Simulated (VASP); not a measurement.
## SnO: single point with PBEsol

SnO:

```
Sn O
1.0
     3.03796    0.00000    0.00000
     0.00000    5.22725    0.00000
     0.00000    0.00000    4.63849
Sn O
2 2
Direct
  0.00000 0.23379 0.52617
  0.50000 0.76621 0.02617
  0.00000 0.88536 0.72383
  0.50000 0.11464 0.22383
```

This cell differs from its parent crystal: ratio of the length along z to the lengths across it x 1.3, volume and fractional coordinates fixed.

```
Program                : VASP 6.6.1
Task                   : single point
Functional             : PBEsol
Potentials or basis    : VASP PAW PBE potentials, release 64 (Sn_d, O)
Cutoff                 : 520 eV
k mesh                 : 10 × 6 × 8
Occupations            : gaussian, width 0.05 eV
Spin                   : no spin polarisation
Dipole correction      : no
Further INCAR settings : ALGO = Normal; EDIFF = 1e-06; NBANDS = 28
```

The pressure is 3.5 GPa. The largest force is 0.928 eV/Å and the band gap on the k mesh is 0.80 eV (least direct gap 0.82 eV).

Forces in eV/Å, atoms in the order of the input:
```
Sn   0.000  0.642 -0.671
Sn   0.000 -0.642 -0.671
O    0.000 -0.494  0.671
O    0.000  0.494  0.671
```

Stress tensor (GPa, compression positive):
```
 6.89  0.00  0.00
 0.00  5.67  0.00
 0.00  0.00 -1.99
```

Levels at points of the mesh, in eV from the valence-band top:
| k point | band 17 | band 18 | band 19 | band 20 | band 21 | band 22 | band 23 | band 24 |
| --- | --- | --- | --- | --- | --- | --- | --- | --- |
| (0.00, 0.00, 0.00) | -3.08 | -2.42 | -2.20 | -0.59 | 2.41 | 3.73 | 6.37 | 6.54 |
| (0.50, 0.00, 0.00) | -2.80 | -2.80 | -0.86 | -0.86 | 1.82 | 1.82 | 5.78 | 5.78 |
| (0.00, 0.50, 0.00) | -3.05 | -2.22 | -1.51 | -1.32 | 3.29 | 3.58 | 4.08 | 6.59 |
| (0.50, 0.50, 0.00) | -2.95 | -2.95 | -0.44 | -0.44 | 1.46 | 1.46 | 6.06 | 6.06 |
| (0.00, 0.00, 0.50) | -2.63 | -2.63 | -2.19 | -2.19 | 3.74 | 3.74 | 5.33 | 5.33 |
| (0.50, 0.00, 0.50) | -3.18 | -3.18 | -0.95 | -0.95 | 1.71 | 1.71 | 5.04 | 5.04 |
| (0.00, 0.50, 0.50) | -2.62 | -2.62 | -1.72 | -1.72 | 2.17 | 2.17 | 7.20 | 7.20 |
| (0.50, 0.50, 0.50) | -3.59 | -3.59 | -0.10 | -0.10 | 1.77 | 1.77 | 5.06 | 5.06 |

Wall time 2 min on 1 thread of AMD EPYC 9R45 96-Core Processor (Zen 5) (shared host), peak memory 0.29 GiB.

Caveat: the stress differs along the axes, from -2 to 7 GPa; semilocal functionals underestimate gaps, and a narrow one can read as zero; the PAW data sets were made with another functional, which shifts forces and pressure a little; spin-orbit coupling is left out, which moves the levels of the heavy elements. A k mesh can miss the band edges.
